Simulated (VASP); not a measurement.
Crystal: AgPdF3.

```
CELL_PARAMETERS angstrom
4.04134 0.00000 0.00000
0.00000 4.04134 0.00000
0.00000 0.00000 4.04134
ATOMIC_POSITIONS crystal
Ag 0.00000 0.00000 0.00000
Pd 0.50000 0.50000 0.50000
F 0.00000 0.50000 0.50000
F 0.50000 0.00000 0.50000
F 0.50000 0.50000 0.00000
```

| Quantity | Value |
| --- | --- |
| Program | VASP 6.6.1 |
| Task | relaxation of cell and atoms |
| Functional | PBEsol |
| Potentials or basis | VASP PAW PBE potentials, release 64 (Ag, Pd, F) |
| Cutoff | 600 eV |
| k mesh | 6 × 6 × 6 |
| Occupations | fermi-dirac, width 0.03 eV |
| Spin | no spin polarisation |

At the start: pressure 9.3 GPa; volume 13.20 Å³/atom.

Q: How do energy, volume and symmetry change on relaxing?

A: Over 3 steps the energy falls by 31.4 meV/atom and the volume is 14.36 Å³/atom (+8.8 %); space group Pm-3m (No. 221, to 0.1 Å) before and after.

Step by step:
| step | energy change (eV) | largest force (eV/Å) | pressure (GPa) | volume (Å³) |
| --- | --- | --- | --- | --- |
| 1 | 0.0000 | 0.0000 | 9.29 | 66.01 |
| 2 | -0.1450 | 0.0000 | -2.07 | 73.59 |
| 3 | -0.1571 | 0.0000 | -0.02 | 71.82 |

Final structure:
```
Ag Pd F
1.0
     4.15662    0.00000    0.00000
     0.00000    4.15662    0.00000
     0.00000    0.00000    4.15662
Ag Pd F
1 1 3
Direct
  0.00000 0.00000 0.00000
  0.50000 0.50000 0.50000
  0.00000 0.50000 0.50000
  0.50000 0.00000 0.50000
  0.50000 0.50000 0.00000
```

Caveat: the PAW data sets were made with another functional, which shifts forces and pressure a little.

The PBEsol cell relaxation behind this (5 atoms in its input) took 59 s of wall time on one MPI rank of Intel Xeon (Emerald Rapids). Command: `mpirun -np 1 vasp_std > vasp.out`. The host was shared with other jobs, which can slow a run.
